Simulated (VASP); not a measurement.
# MgO (Fm-3m) in VASP: notebook

MgO is run at these levels: PBE, r2SCAN; tasks: single point.

Everything below comes from runs of VASP 6.6.1. Logs are shortened: lines on timing, memory, paths and dates and some standing lists are left out, and cuts for length are marked.

## Step 1: The cell of the first run

Symmetry: Fm-3m, No. 225, cubic system. Conventional cell: a = 4.211 Å, b = 4.211 Å, c = 4.211 Å, α = 90.00°, β = 90.00°, γ = 90.00°. Within 2.8 Å of Mg (site symmetry m-3m) lie 6 O at 2.11 Å. Within 2.8 Å of O (site symmetry m-3m) lie 6 Mg at 2.11 Å.

## Step 2: Single point, PBE (9.33 Å³/atom)

Input file INCAR:

```
ALGO = Normal
EDIFF = 1E-6
ENCUT = 840
GGA = PE
GGA_COMPAT = False
ISIF = 2
ISMEAR = 0
LASPH = True
LCHARG = False
LREAL = False
LWAVE = False
NBANDS = 15
NELM = 120
PREC = Accurate
SIGMA = 0.01
```

Input file KPOINTS:

```
k-points
0
Gamma
  8 8 8
```

Input file POSCAR:

```
MgO
1.0
    0.0000000000      2.1053674364      2.1053674364
    2.1053674364      0.0000000000      2.1053674364
    2.1053674364      2.1053674364      0.0000000000
Mg O
1 1
Direct
    0.0000000000      0.0000000000      0.0000000000
    0.5000000000      0.5000000000      0.5000000000
```

Potentials or basis: VASP PAW PBE potentials, release 64 (Mg_sv, O).

Launch:

```sh
cat potpaw_PBE.64/Mg_sv/POTCAR potpaw_PBE.64/O/POTCAR > POTCAR
mpirun -np 1 vasp_std > vasp.out
```

OUTCAR:

```text
EDIFF = 1E-6
   ENCUT = 840
   GGA = PE
   ISIF = 2
   ISMEAR = 0
   LASPH = True
   LREAL = False
   NELM = 120
   PREC = Accurate

 ion  position               nearest neighbor table
   1  0.000  0.000  0.000-   2 2.11   2 2.11   2 2.11   2 2.11   2 2.11   2 2.11
   2  0.500  0.500  0.500-   1 2.11   1 2.11   1 2.11   1 2.11   1 2.11   1 2.11

  LATTYP: Found a face centered cubic cell.
 ALAT       =     4.2107348728

  Lattice vectors:

 A1 = (   0.0000000000,   2.1053674364,   2.1053674364)
 A2 = (   2.1053674364,   0.0000000000,   2.1053674364)
 A3 = (   2.1053674364,   2.1053674364,   0.0000000000)

Analysis of symmetry for initial positions (statically):
=====================================================================
 Subroutine PRICEL returns:
 Original cell was already a primitive cell.

 Routine SETGRP: Setting up the symmetry group for a
 face centered cubic supercell.

 Subroutine GETGRP returns: Found 48 space group operations
 (whereof 48 operations were pure point group operations)
 out of a pool of 48 trial point group operations.

The static configuration has the point symmetry O_h .

Analysis of symmetry for dynamics (positions and initial velocities):
=====================================================================
 Subroutine PRICEL returns:
 Original cell was already a primitive cell.

 Routine SETGRP: Setting up the symmetry group for a
 face centered cubic supercell.

 Subroutine GETGRP returns: Found 48 space group operations
 (whereof 48 operations were pure point group operations)
 out of a pool of 48 trial point group operations.

The dynamic configuration has the point symmetry O_h .

 Subroutine INISYM returns: Found 48 space group operations
 (whereof 48 operations are pure point group operations),
 and found     1 'primitive' translations

----------------------------------------------------------------------------------------

                                     Primitive cell

  volume of cell :      18.6644

  direct lattice vectors                    reciprocal lattice vectors
     0.000000000  2.105367436  2.105367436    -0.237488237  0.237488237  0.237488237
     2.105367436  0.000000000  2.105367436     0.237488237 -0.237488237  0.237488237
     2.105367436  2.105367436  0.000000000     0.237488237  0.237488237 -0.237488237

  length of vectors
     2.977439182  2.977439182  2.977439182     0.411341692  0.411341692  0.411341692

  position of ions in fractional coordinates (direct lattice)
     0.000000000  0.000000000  0.000000000
     0.500000000  0.500000000  0.500000000

  ion indices of the primitive-cell ions
   primitive index   ion index
                 1           1
[... 87 lines left out ...]
   EFERMI =   0.00;   METHOD = LEGACY
   ISMEAR =     0;   SIGMA  =   0.01  broadening in eV -4-tet -1-fermi 0-gaus
   EFERMI_NEDOS =   21; number of points for ismear=-14 and -15
   IALGO  =     38    algorithm
   IMIX   =      4    mixing-type and parameters
     AMIX     =   0.40;   BMIX     =  1.00
     AMIX_MAG =   1.60;   BMIX_MAG =  1.00
  volume/ion in A,a.u.               =       9.33        62.98
  Fermi-wavevector in a.u.,A,eV,Ry     =   1.555167  2.938839 32.906278  2.418543
  Thomas-Fermi vector in A             =   2.659147
   LORBIT       =      0    0 simple, 1 ext, 2 COOP (PROOUT), +10 PAW based schemes
   GGA     = PE    functional components
   LHFCALC =     F    Hartree Fock is set to
   AEXX    =    0.0000 exact exchange contribution
   IVDW    =     0    specifies the selected vdW correction
   LEPSILON=     F    determine dielectric tensor
   LRPA    =     F    only Hartree local field effects (RPA)
 non-spin polarized calculation
 Gauss-broadening in eV      SIGMA  =   0.01
  energy-cutoff  :      840.00
  volume of cell :       18.66
 maximum number of plane-waves:      1056
   NGX = 15   NGY = 15   NGZ = 15

 number of electron      15.9999995 magnetization

 Free energy of the ion-electron system (eV)
  ---------------------------------------------------
  ext. energy  EPLUGINS =         0.00000000
  ---------------------------------------------------
  free energy    TOTEN  =       -11.87411353 eV

  energy without entropy =      -11.87411353  energy(sigma->0) =      -11.87411353

 E-fermi :   3.2169     XC(G=0): -11.3959

 val. band max:        2.9221684086   @ k =   0.0000   0.0000   0.0000
 cond. band min:       7.6711325054   @ k =   0.0000   0.0000   0.0000
 fundamental gap:      4.7489640967
 Fermi energy:         3.2168528056

 k-point     1 :       0.0000    0.0000    0.0000
  band No.  band energies     occupation
      1     -69.3427      2.00000
      2     -36.0673      2.00000
      3     -36.0673      2.00000
      4     -36.0673      2.00000
      5     -14.3311      2.00000
      6       2.9222      2.00000
      7       2.9222      2.00000
      8       2.9222      2.00000
      9       7.6711      0.00000
     10      18.7335      0.00000
     11      18.7335      0.00000
     12      18.7335      0.00000
     13      22.6491      0.00000
     14      24.4311      0.00000
[... 401 lines left out ...]
      2     -36.1404      2.00000
      3     -36.0974      2.00000
      4     -36.0834      2.00000
      5     -12.8786      2.00000
      6      -1.0690      2.00000
      7       0.9952      2.00000
      8       1.9355      2.00000
      9      12.6078      0.00000
     10      15.1389      0.00000
     11      16.4543      0.00000
     12      19.8534      0.00000
     13      23.4700      0.00000
     14      25.0292      0.00000
     15      29.1316      0.00000

 [... further k-points ...]

------------------------ aborting loop because EDIFF is reached ----------------------------------------

  FORCE on cell =-STRESS in cart. coord.  units (eV):
  Direction    XX          YY          ZZ          XY          YZ          ZX
  --------------------------------------------------------------------------------------
  -------------------------------------------------------------------------------------
  Total        0.5755614      0.5755614      0.5755614     -0.0000000      0.0000000      0.0000000
  in kB       49.4070031     49.4070031     49.4070031     -0.0000000      0.0000000      0.0000000
  external PRESSURE =      49.4070031 kB  Pullay stress =       0.0000000 kB

 VOLUME and BASIS-vectors are now :
 -----------------------------------------------------------------------------
  energy-cutoff  :      840.00
  volume of cell :       18.66
      direct lattice vectors                 reciprocal lattice vectors
     0.000000000  2.105367436  2.105367436    -0.237488237  0.237488237  0.237488237
     2.105367436  0.000000000  2.105367436     0.237488237 -0.237488237  0.237488237
     2.105367436  2.105367436  0.000000000     0.237488237  0.237488237 -0.237488237

 POSITION                                       TOTAL-FORCE (eV/Angst)
 -----------------------------------------------------------------------------------
      0.00000      0.00000      0.00000         0.000000     -0.000000      0.000000
      2.10537      2.10537      2.10537        -0.000000      0.000000     -0.000000
 -----------------------------------------------------------------------------------
    total drift:                                0.000000      0.000000      0.000000

  FREE ENERGIE OF THE ION-ELECTRON SYSTEM (eV)
  ---------------------------------------------------
  free  energy   TOTEN  =       -11.8741135326 eV

  energy  without entropy=      -11.8741135326  energy(sigma->0) =      -11.87411353
```

OSZICAR:

```text
N       E                     dE             d eps       ncg     rms          rms(c)
DAV:   1     0.156325744355E+03    0.15633E+03   -0.13711E+04   870   0.180E+03
DAV:   2    -0.736870801844E+01   -0.16369E+03   -0.15462E+03  1059   0.432E+02
DAV:   3    -0.133850545871E+02   -0.60163E+01   -0.59714E+01  1159   0.783E+01
DAV:   4    -0.134773066549E+02   -0.92252E-01   -0.92242E-01   975   0.924E+00
DAV:   5    -0.134790194699E+02   -0.17128E-02   -0.17128E-02  1122   0.104E+00    0.860E+00
DAV:   6    -0.118973605435E+02    0.15817E+01   -0.25726E+00   926   0.148E+01    0.282E+00
DAV:   7    -0.118849757539E+02    0.12385E-01   -0.13545E-01  1059   0.344E+00    0.172E+00
DAV:   8    -0.118750442338E+02    0.99315E-02   -0.37887E-02  1045   0.223E+00    0.334E-01
DAV:   9    -0.118739257773E+02    0.11185E-02   -0.35215E-03   982   0.550E-01    0.994E-02
DAV:  10    -0.118741230607E+02   -0.19728E-03   -0.28307E-04  1073   0.180E-01    0.484E-02
DAV:  11    -0.118741133926E+02    0.96681E-05   -0.25126E-05  1059   0.494E-02    0.612E-03
DAV:  12    -0.118741135326E+02   -0.14006E-06   -0.58343E-07   827   0.106E-02
   1 F= -.11874114E+02 E0= -.11874114E+02  d E =0.000000E+00
```

Wall time 12 s (1 thread of AMD EPYC 7R13 (Zen 3), shared host); peak memory 0.13 GiB.

What came out:

| Item | Value |
| --- | --- |
| Free energy | -11.8741 eV |
| Pressure | 4.9 GPa |
| Band gap on the k mesh | 4.75 eV |

Caveat: the cell stands under pressure. Expect the measured gap to be larger: semilocal functionals such as PBE lack the derivative discontinuity.

## Step 3: Single point, PBE (10.20 Å³/atom)

This run uses another cell than the first one, of 10.20 Å³/atom.

Input file INCAR:

```
PREC = Accurate
ENCUT = 840
EDIFF = 1E-6
ISMEAR = 0
SIGMA = 0.01
LREAL = F
LASPH = T
NELM = 120
ALGO = Normal
ISIF = 2
LWAVE = F
LCHARG = F
GGA = PE
NBANDS = 15
GGA_COMPAT = F
```

Input file KPOINTS:

```
Automatic mesh
0
Gamma
  8 8 8
```

Input file POSCAR:

```
MgO
1.0
    0.0000000000      2.1685658372      2.1685658372
    2.1685658372      0.0000000000      2.1685658372
    2.1685658372      2.1685658372      0.0000000000
Mg O
1 1
Direct
    0.0000000000      0.0000000000      0.0000000000
    0.5000000000      0.5000000000      0.5000000000
```

Potentials or basis: VASP PAW PBE potentials, release 64 (Mg_sv, O).

Launch:

```sh
cat potpaw_PBE.64/Mg_sv/POTCAR potpaw_PBE.64/O/POTCAR > POTCAR
mpirun -np 1 vasp_std > vasp.out
```

OUTCAR:

```text
PREC = Accurate
   ENCUT = 840
   EDIFF = 1E-6
   ISMEAR = 0
   LREAL = F
   LASPH = T
   NELM = 120
   ISIF = 2
   GGA = PE

 ion  position               nearest neighbor table
   1  0.000  0.000  0.000-
   2  0.500  0.500  0.500-

  LATTYP: Found a face centered cubic cell.
 ALAT       =     4.3371316744

  Lattice vectors:

 A1 = (   0.0000000000,   2.1685658372,   2.1685658372)
 A2 = (   2.1685658372,   0.0000000000,   2.1685658372)
 A3 = (   2.1685658372,   2.1685658372,   0.0000000000)

Analysis of symmetry for initial positions (statically):
=====================================================================
 Subroutine PRICEL returns:
 Original cell was already a primitive cell.

 Routine SETGRP: Setting up the symmetry group for a
 face centered cubic supercell.

 Subroutine GETGRP returns: Found 48 space group operations
 (whereof 48 operations were pure point group operations)
 out of a pool of 48 trial point group operations.

The static configuration has the point symmetry O_h .

[... 171 lines left out ...]
      2     -37.0049      2.00000
      3     -37.0049      2.00000
      4     -37.0049      2.00000
      5     -14.5121      2.00000
      6       2.3140      2.00000
      7       2.3140      2.00000
      8       2.3140      2.00000
      9       6.2479      0.00000
     10      17.6184      0.00000
     11      17.6184      0.00000
     12      17.6184      0.00000
     13      21.3062      0.00000
     14      22.9895      0.00000
[... 401 lines left out ...]
      2     -37.0555      2.00000
      3     -37.0262      2.00000
      4     -37.0164      2.00000
      5     -13.2962      2.00000
      6      -1.3470      2.00000
      7       0.5738      2.00000
      8       1.4389      2.00000
      9      11.3825      0.00000
     10      13.6611      0.00000
     11      14.9534      0.00000
     12      18.1860      0.00000
     13      21.8343      0.00000
     14      23.2516      0.00000
     15      27.1292      0.00000

 [... further k-points ...]

------------------------ aborting loop because EDIFF is reached ----------------------------------------

  FORCE on cell =-STRESS in cart. coord.  units (eV):
  Direction    XX          YY          ZZ          XY          YZ          ZX
  --------------------------------------------------------------------------------------
  -------------------------------------------------------------------------------------
  Total       -0.9852783     -0.9852783     -0.9852783     -0.0000000      0.0000000      0.0000000
  in kB      -77.3965653    -77.3965653    -77.3965653     -0.0000000      0.0000000      0.0000000
  external PRESSURE =     -77.3965653 kB  Pullay stress =       0.0000000 kB

 VOLUME and BASIS-vectors are now :
 -----------------------------------------------------------------------------
  energy-cutoff  :      840.00
  volume of cell :       20.40
      direct lattice vectors                 reciprocal lattice vectors
     0.000000000  2.168565837  2.168565837    -0.230567129  0.230567129  0.230567129
     2.168565837  0.000000000  2.168565837     0.230567129 -0.230567129  0.230567129
     2.168565837  2.168565837  0.000000000     0.230567129  0.230567129 -0.230567129

 POSITION                                       TOTAL-FORCE (eV/Angst)
 -----------------------------------------------------------------------------------
      0.00000      0.00000      0.00000         0.000000     -0.000000     -0.000000
      2.16857      2.16857      2.16857        -0.000000      0.000000      0.000000
 -----------------------------------------------------------------------------------
    total drift:                                0.000000      0.000000      0.000000

  FREE ENERGIE OF THE ION-ELECTRON SYSTEM (eV)
  ---------------------------------------------------
  free  energy   TOTEN  =       -11.8592275653 eV

  energy  without entropy=      -11.8592275653  energy(sigma->0) =      -11.85922757
```

OSZICAR:

```text
N       E                     dE             d eps       ncg     rms          rms(c)
DAV:   1     0.157829555668E+03    0.15783E+03   -0.13197E+04   870   0.174E+03
DAV:   2    -0.773416851595E+01   -0.16556E+03   -0.15765E+03  1017   0.430E+02
DAV:   3    -0.133574010797E+02   -0.56232E+01   -0.55916E+01  1166   0.763E+01
DAV:   4    -0.134515466429E+02   -0.94146E-01   -0.94126E-01   975   0.922E+00
DAV:   5    -0.134534802800E+02   -0.19336E-02   -0.19336E-02  1087   0.107E+00    0.864E+00
DAV:   6    -0.118895846991E+02    0.15639E+01   -0.27393E+00   933   0.147E+01    0.299E+00
DAV:   7    -0.118715664972E+02    0.18018E-01   -0.12997E-01  1024   0.337E+00    0.178E+00
DAV:   8    -0.118600847908E+02    0.11482E-01   -0.42215E-02  1066   0.231E+00    0.336E-01
DAV:   9    -0.118590081907E+02    0.10766E-02   -0.37718E-03   989   0.550E-01    0.103E-01
DAV:  10    -0.118592398307E+02   -0.23164E-03   -0.29872E-04  1094   0.196E-01    0.541E-02
DAV:  11    -0.118592274659E+02    0.12365E-04   -0.29671E-05  1087   0.606E-02    0.532E-03
DAV:  12    -0.118592275653E+02   -0.99468E-07   -0.76591E-07   827   0.134E-02
   1 F= -.11859228E+02 E0= -.11859228E+02  d E =-.611560-166
```

stdout:

```text
POSCAR found type information on POSCAR MgO
 POSCAR found :  2 types and       2 ions
 scaLAPACK will be used
 LDA part: xc-table for (Slater+PW92), standard interpolation
 POSCAR, INCAR and KPOINTS ok, starting setup
 FFT: planning ... GRIDC
 FFT: planning ... GRID_SOFT
 FFT: planning ... GRID
 WAVECAR not read
 entering main loop
```

Run time: 26 s. Hardware: 1 thread of Intel Xeon Platinum 8259CL at 2.50GHz (Skylake/Cascade Lake), shared host; peak memory 0.17 GiB.

Results:

```
Free energy            : -11.8592 eV
Pressure               : -7.7 GPa
Band gap on the k mesh : 3.93 eV
```

Levels at points of the mesh, in eV from the valence-band top:
```
           k point  band 5  band 6  band 7  band 8  band 9  band 10  band 11  band 12
(0.00, 0.00, 0.00)  -16.83    0.00    0.00    0.00    3.93    15.30    15.30    15.30
(0.50, 0.00, 0.00)  -15.73   -4.24   -0.56   -0.56    7.36    11.64    15.45    15.45
(0.50, 0.50, 0.00)  -15.53   -3.71   -1.22   -1.22    9.01     9.08    12.20    17.70
```

Caveat: the cell stands under tension. As with any semilocal functional, this PBE gap is likely too small.

(Part 1 of 2 ends here.)
